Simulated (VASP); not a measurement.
# Ti6Mo (Im-3m) in VASP: single point with PBE

Aim: the single point of Ti6Mo with PBE.

Program: VASP 6.6.1. These are calculated values, not measurements. Logs are shortened: lines on timing, memory, paths and dates and some standing lists are left out, and cuts for length are marked.

## Step 1: The cell of the first run

It takes space group Im-3m (No. 229, cubic). The conventional cell has a = 6.782 Å, b = 6.782 Å, c = 6.782 Å, α = 90.00°, β = 90.00°, γ = 90.00°. Within 2.8 Å of Ti (site symmetry 4mm) lie 1 Ti at 2.08 Å and 1 Mo at 2.35 Å. Mo (site symmetry m-3m) has 6 Ti at 2.35 Å within 3.1 Å.

The cell was generated, and may not be a known phase.

## Step 2: Single point, PBE

Input file INCAR:

```
SYSTEM = Ti6Mo
ALGO = Normal
EDIFF = 1E-6
ENCUT = 500
GGA = PE
GGA_COMPAT = .FALSE.
ISIF = 2
ISMEAR = 0
LASPH = .TRUE.
LCHARG = .FALSE.
LREAL = .FALSE.
LWAVE = .FALSE.
NBANDS = 52
NELM = 120
PREC = Accurate
SIGMA = 0.2
```

Input file KPOINTS:

```
k-points
0
G
  4 4 4
  0 0 0
```

Input file POSCAR:

```
Ti6Mo
1.0
   -3.3910078779      3.3910078779      3.3910078779
    3.3910078779     -3.3910078779      3.3910078779
    3.3910078779      3.3910078779     -3.3910078779
Ti Mo
6 1
Direct
    0.6535781654      0.6535781654      0.0000000000
    0.3464218346      0.3464218346      0.0000000000
    0.0000000000      0.3464218346      0.3464218346
    0.0000000000      0.6535781654      0.6535781654
    0.6535781654      0.0000000000      0.6535781654
    0.3464218346      0.0000000000      0.3464218346
    0.0000000000      0.0000000000      0.0000000000
```

Potentials or basis: VASP PAW PBE potentials, release 64 (Ti_sv, Mo_sv).

Started as:

```
> cat potpaw_PBE.64/Ti_sv/POTCAR potpaw_PBE.64/Mo_sv/POTCAR > POTCAR
> mpirun -np 1 vasp_std > vasp.out
```

OUTCAR:

```text
SYSTEM = Ti6Mo
   EDIFF = 1E-6
   ENCUT = 500
   GGA = PE
   ISIF = 2
   ISMEAR = 0
   LASPH = .TRUE.
   LREAL = .FALSE.
   NELM = 120
   PREC = Accurate

 ion  position               nearest neighbor table
   1  0.654  0.654  0.000-   2 2.08   7 2.35
   2  0.346  0.346  0.000-   1 2.08   7 2.35
   3  0.000  0.346  0.346-   4 2.08   7 2.35
   4  0.000  0.654  0.654-   3 2.08   7 2.35
   5  0.654  0.000  0.654-   6 2.08   7 2.35
   6  0.346  0.000  0.346-   5 2.08   7 2.35
   7  0.000  0.000  0.000-   1 2.35   2 2.35   3 2.35   4 2.35   5 2.35   6 2.35

  LATTYP: Found a body centered cubic cell.
 ALAT       =     6.7820157558

  Lattice vectors:

 A1 = (  -3.3910078779,   3.3910078779,   3.3910078779)
 A2 = (   3.3910078779,  -3.3910078779,   3.3910078779)
 A3 = (   3.3910078779,   3.3910078779,  -3.3910078779)

Analysis of symmetry for initial positions (statically):
=====================================================================
 Subroutine PRICEL returns:
 Original cell was already a primitive cell.

 Routine SETGRP: Setting up the symmetry group for a
 body centered cubic supercell.

 Subroutine GETGRP returns: Found 48 space group operations
 (whereof 48 operations were pure point group operations)
 out of a pool of 48 trial point group operations.

The static configuration has the point symmetry O_h .

Analysis of symmetry for dynamics (positions and initial velocities):
=====================================================================
 Subroutine PRICEL returns:
 Original cell was already a primitive cell.

 Routine SETGRP: Setting up the symmetry group for a
 body centered cubic supercell.

 Subroutine GETGRP returns: Found 48 space group operations
 (whereof 48 operations were pure point group operations)
 out of a pool of 48 trial point group operations.

The dynamic configuration has the point symmetry O_h .

 Subroutine INISYM returns: Found 48 space group operations
 (whereof 48 operations are pure point group operations),
 and found     1 'primitive' translations

----------------------------------------------------------------------------------------

                                     Primitive cell

  volume of cell :     155.9719

  direct lattice vectors                    reciprocal lattice vectors
    -3.391007878  3.391007878  3.391007878     0.000000000  0.147448788  0.147448788
     3.391007878 -3.391007878  3.391007878     0.147448788  0.000000000  0.147448788
     3.391007878  3.391007878 -3.391007878     0.147448788  0.147448788  0.000000000

  length of vectors
     5.873397933  5.873397933  5.873397933     0.208524075  0.208524075  0.208524075

  position of ions in fractional coordinates (direct lattice)
     0.653578165  0.653578165  0.000000000
     0.346421835  0.346421835  0.000000000
     0.000000000  0.346421835  0.346421835
     0.000000000  0.653578165  0.653578165
     0.653578165  0.000000000  0.653578165
     0.346421835  0.000000000  0.346421835
     0.000000000  0.000000000  0.000000000

  ion indices of the primitive-cell ions
   primitive index   ion index
                 1           1
                 2           2
                 3           3
                 4           4
                 5           5
                 6           6
                 7           7

----------------------------------------------------------------------------------------

 KPOINTS: k-points

Automatic generation of k-mesh.
 Grid dimensions read from file:
 generate k-points for:    4    4    4

 Generating k-lattice:

  Cartesian coordinates                     Fractional coordinates (reciprocal lattice)
     0.000000000  0.036862197  0.036862197     0.250000000  0.000000000  0.000000000
     0.036862197  0.000000000  0.036862197     0.000000000  0.250000000  0.000000000
     0.036862197  0.036862197  0.000000000     0.000000000  0.000000000  0.250000000

  Length of vectors
     0.052131019  0.052131019  0.052131019

  Shift w.r.t. Gamma in fractional coordinates (k-lattice)
     0.000000000  0.000000000  0.000000000

 Subroutine IBZKPT returns following result:
 ===========================================

 Found      8 irreducible k-points:

 Following reciprocal coordinates:
            Coordinates               Weight
  0.000000  0.000000  0.000000      1.000000
  0.250000  0.000000  0.000000     12.000000
  0.500000  0.000000  0.000000      6.000000
  0.250000  0.250000  0.000000     24.000000
  0.250000  0.250000  0.250000      2.000000
 -0.250000  0.250000  0.250000      6.000000
  0.500000  0.500000  0.250000     12.000000
  0.500000  0.500000  0.500000      1.000000
   k-points           NKPTS =      8   k-points in BZ     NKDIM =      8   number of bands    NBANDS=     52
   number of dos      NEDOS =    301   number of ions     NIONS =      7
   total plane-waves  NPLWV = 110592
   dimension x,y,z NGX =    48 NGY =   48 NGZ =   48
   dimension x,y,z NGXF=    96 NGYF=   96 NGZF=   96
   ions per type =               6   1
   NGX,Y,Z   is equivalent  to a cutoff of  13.59, 13.59, 13.59 a.u.
   NGXF,Y,Z  is equivalent  to a cutoff of  27.17, 27.17, 27.17 a.u.
 SYSTEM =  Ti6Mo
   PREC   = accura    normal or accurate (medium, high low for compatibility)
   ISTART =      0    job   : 0-new  1-cont  2-samecut
   ICHARG =      2    charge: 1-file 2-atom 10-const
   ISPIN  =      1    spin polarized calculation?
   LNONCOLLINEAR =      F non collinear calculations
   LSORBIT =      F    spin-orbit coupling
   LASPH  =      T    aspherical Exc in radial PAW
   ENCUT  =  500.0 eV  36.75 Ry    6.06 a.u.  10.71 10.71 10.71*2*pi/ulx,y,z
   NELM   =    120;   NELMIN=  2; NELMDL= -5     # of ELM steps
   EDIFF  = 0.1E-05   stopping-criterion for ELM
   LREAL  =      F    real-space projection
   EDIFFG = 0.1E-04   stopping-criterion for IOM
   NSW    =      0    number of steps for IOM
   IBRION =     -1    ionic relax: 0-MD 1-quasi-New 2-CG
   NFREE  =      0    steps in history (QN), initial steepest desc. (CG)
   ISIF   =      2    stress and relaxation
   ISYM   =      2    0-nonsym 1-usesym 2-fastsym
   POTIM  = 0.5000    time-step for ionic-motion
   TEBEG  =    0.0;   TEEND  =   0.0 temperature during run
   PSTRESS=    0.0 pullay stress
   NELECT =      86.0000    total number of electrons
   NUPDOWN=      -1.0000    fix difference up-down
   EMIN   =  10.00;   EMAX   =-10.00  energy-range for DOS
   EFERMI =   0.00;   METHOD = LEGACY
   ISMEAR =     0;   SIGMA  =   0.20  broadening in eV -4-tet -1-fermi 0-gaus
   EFERMI_NEDOS =   21; number of points for ismear=-14 and -15
   IALGO  =     38    algorithm
   IMIX   =      4    mixing-type and parameters
     AMIX     =   0.40;   BMIX     =  1.00
     AMIX_MAG =   1.60;   BMIX_MAG =  1.00
  volume/ion in A,a.u.               =      22.28       150.36
  Fermi-wavevector in a.u.,A,eV,Ry     =   1.342432  2.536828 24.519369  1.802123
  Thomas-Fermi vector in A             =   2.470586
   LORBIT       =      0    0 simple, 1 ext, 2 COOP (PROOUT), +10 PAW based schemes
   GGA     = PE    functional components
   LHFCALC =     F    Hartree Fock is set to
   AEXX    =    0.0000 exact exchange contribution
   IVDW    =     0    specifies the selected vdW correction
   LEPSILON=     F    determine dielectric tensor
   LRPA    =     F    only Hartree local field effects (RPA)
 non-spin polarized calculation
 Gauss-broadening in eV      SIGMA  =   0.20
  energy-cutoff  :      500.00
  volume of cell :      155.97
 maximum number of plane-waves:      4012
 NGX is ok and might be reduce to    48
   NGX = 21   NGY = 21   NGZ = 21

 number of electron      85.9999993 magnetization

 Free energy of the ion-electron system (eV)
  ---------------------------------------------------
  ext. energy  EPLUGINS =         0.00000000
  ---------------------------------------------------
  free energy    TOTEN  =       -50.13521752 eV

  energy without entropy =      -50.01066759  energy(sigma->0) =      -50.07294256

 E-fermi :   5.9459     XC(G=0): -10.1885

 val. band max:        5.8165772038   @ k =   0.2500   0.2500   0.2500
 cond. band min:       5.9588485738   @ k =   0.5000   0.5000   0.5000
 fundamental gap:      0.1422713700
 Fermi energy:         5.9458815722

 k-point     1 :       0.0000    0.0000    0.0000
  band No.  band energies     occupation
      1     -54.1459      2.00000
      2     -51.1009      2.00000
      3     -51.1009      2.00000
      4     -51.0909      2.00000
      5     -50.5465      2.00000
      6     -50.5465      2.00000
[... 44 lines left out ...]
     51       7.8065      0.00000
     52       7.8066      0.00000

 k-point     2 :       0.2500    0.0000    0.0000
  band No.  band energies     occupation
      1     -54.1452      2.00000
      2     -51.1039      2.00000
      3     -51.1038      2.00000
      4     -51.0959      2.00000
      5     -50.5465      2.00000
      6     -50.5432      2.00000
[... 44 lines left out ...]
     51       7.4469      0.00000
     52       7.6743      0.00000

 k-point     3 :       0.5000    0.0000    0.0000
  band No.  band energies     occupation
      1     -54.1446      2.00000
      2     -51.1099      2.00000
      3     -51.1066      2.00000
      4     -51.0977      2.00000
      5     -50.5465      2.00000
      6     -50.5400      2.00000
[... 44 lines left out ...]
     51       7.4589      0.00000
     52       7.7628      0.00000

 k-point     4 :       0.2500    0.2500    0.0000
  band No.  band energies     occupation
      1     -54.1446      2.00000
      2     -51.1086      2.00000
      3     -51.1054      2.00000
      4     -51.1002      2.00000
      5     -50.5432      2.00000
      6     -50.5419      2.00000
[... 44 lines left out ...]
     51       7.3864      0.00000
     52       7.5252      0.00000

 k-point     5 :       0.2500    0.2500    0.2500
  band No.  band energies     occupation
      1     -54.1440      2.00000
      2     -51.1083      2.00000
      3     -51.1083      2.00000
      4     -51.1083      2.00000
      5     -50.5400      2.00000
      6     -50.5400      2.00000
[... 44 lines left out ...]
     51       7.4402      0.00000
     52       7.4402      0.00000

 k-point     6 :      -0.2500    0.2500    0.2500
  band No.  band energies     occupation
      1     -54.1452      2.00000
      2     -51.1086      2.00000
      3     -51.1026      2.00000
      4     -51.0923      2.00000
      5     -50.5465      2.00000
      6     -50.5465      2.00000
[... 44 lines left out ...]
     51       7.4056      0.00000
     52       7.7169      0.00000

 k-point     7 :       0.5000    0.5000    0.2500
  band No.  band energies     occupation
      1     -54.1452      2.00000
      2     -51.1071      2.00000
      3     -51.1049      2.00000
      4     -51.0916      2.00000
      5     -50.5465      2.00000
      6     -50.5432      2.00000
[... 44 lines left out ...]
     51       7.2777      0.00000
     52       7.4128      0.00000

 k-point     8 :       0.5000    0.5000    0.5000
  band No.  band energies     occupation
      1     -54.1458      2.00000
      2     -51.1042      2.00000
      3     -51.1042      2.00000
      4     -51.0841      2.00000
      5     -50.5464      2.00000
      6     -50.5464      2.00000
[... 44 lines left out ...]
     51       7.0972      0.00000
     52       7.8675      0.00000

------------------------ aborting loop because EDIFF is reached ----------------------------------------

  FORCE on cell =-STRESS in cart. coord.  units (eV):
  Direction    XX          YY          ZZ          XY          YZ          ZX
  --------------------------------------------------------------------------------------
  -------------------------------------------------------------------------------------
  Total        0.9216036      0.9216036      0.9216036      0.0000000      0.0000000     -0.0000000
  in kB        9.4669123      9.4669123      9.4669123      0.0000000      0.0000000     -0.0000000
  external PRESSURE =       9.4669123 kB  Pullay stress =       0.0000000 kB

 VOLUME and BASIS-vectors are now :
 -----------------------------------------------------------------------------
  energy-cutoff  :      500.00
  volume of cell :      155.97
      direct lattice vectors                 reciprocal lattice vectors
    -3.391007878  3.391007878  3.391007878     0.000000000  0.147448788  0.147448788
     3.391007878 -3.391007878  3.391007878     0.147448788  0.000000000  0.147448788
     3.391007878  3.391007878 -3.391007878     0.147448788  0.147448788  0.000000000

 POSITION                                       TOTAL-FORCE (eV/Angst)
 -----------------------------------------------------------------------------------
      0.00000      0.00000      4.43258         0.000000     -0.000000      0.165172
      0.00000      0.00000      2.34944        -0.000000     -0.000000     -0.165172
      2.34944      0.00000      0.00000        -0.165172     -0.000000      0.000000
      4.43258      0.00000      0.00000         0.165172     -0.000000      0.000000
      0.00000      4.43258      0.00000        -0.000000      0.165172      0.000000
      0.00000      2.34944      0.00000        -0.000000     -0.165172      0.000000
      0.00000      0.00000      0.00000         0.000000     -0.000000      0.000000
 -----------------------------------------------------------------------------------
    total drift:                               -0.000000      0.000000      0.000000

  FREE ENERGIE OF THE ION-ELECTRON SYSTEM (eV)
  ---------------------------------------------------
  free  energy   TOTEN  =       -50.1352175239 eV

  energy  without entropy=      -50.0106675879  energy(sigma->0) =      -50.07294256
```

Wall time 81 s (1 thread of Intel Xeon (Emerald Rapids), shared host); peak memory 0.33 GiB.

What came out:

```yaml
Free_energy: -50.1352 eV
Pressure: 0.9 GPa
Largest_force: 0.165 eV/Å
Band_gap_on_the_k_mesh: zero (bands 43 and 44 overlap by 0.47 eV)
```

Forces on the atoms (eV/Å):
```
Ti   0.000  0.000  0.165
Ti   0.000  0.000 -0.165
Ti  -0.165  0.000  0.000
Ti   0.165  0.000  0.000
Ti   0.000  0.165  0.000
Ti   0.000 -0.165  0.000
Mo   0.000  0.000  0.000
```

Caveat: atoms lie so close that the PAW spheres overlap strongly, which falsifies energies and pressures.

The gap in the log of VASP goes by the Fermi energy; the results here count the filled bands.